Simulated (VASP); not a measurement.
Write the native input for VASP 6.6.1 that does the following.

| Property | Result |
| --- | --- |
| Task | single point |
| Functional | PBE |
| Dispersion | D3(BJ) |
| Potentials or basis | VASP PAW PBE potentials, release 64 (In_d, P) |
| Cutoff | 400 eV |
| k mesh | 9 × 9 × 1 |
| Occupations | gaussian, width 0.02 eV |
| Spin | no spin polarisation |
| Dipole correction | yes |
| Further INCAR settings | ALGO = Normal; EDIFF = 1e-06; NBANDS = 16; NELMDL = -8 |

The structure of InP lies in POSCAR:

```
InP
1.0
    4.1430000000      0.0000000000      0.0000000000
   -2.0715000000      3.5879432479      0.0000000000
    0.0000000000      0.0000000000     28.0000000000
In P
1 1
Direct
    0.3333333333      0.6666666667      0.5076607143
    0.6666666667      0.3333333333      0.4923392857
```

One way to write it, as run:

INCAR

```
SYSTEM = InP
  PREC = Accurate
  ENCUT = 400
  EDIFF = 1E-6
  ISMEAR = 0
  SIGMA = 0.02
  LREAL = .FALSE.
  LASPH = .TRUE.
  NELM = 120
  ALGO = Normal
  ISIF = 2
  LWAVE = .FALSE.
  LCHARG = .FALSE.
  LDIPOL = .TRUE.
  IDIPOL = 3
  DIPOL = 0.5 0.5 0.500
  GGA = PE
  IVDW = 12
  NBANDS = 16
  GGA_COMPAT = .FALSE.
  NELMDL = -8
```

KPOINTS

```
regular mesh
0
G
  9 9 1
  0 0 0
```

Potentials or basis: VASP PAW PBE potentials, release 64 (In_d, P).

Run with:

```bash
$ cat potpaw_PBE.64/In_d/POTCAR potpaw_PBE.64/P/POTCAR > POTCAR
$ mpirun -np 1 vasp_std > vasp.out
```

Results of the run:

```yaml
Largest_force: 0.183 eV/Å
Band_gap_on_the_k_mesh: 1.30 eV (least direct gap 1.47 eV)
Dispersion_energy_per_atom: -0.134 eV
```

Caveat: spin-orbit coupling is left out, which moves the levels of the heavy elements.

It took 2.5 min on 1 thread of Intel Xeon 8481C, on a shared host, peak memory 0.4 GiB.
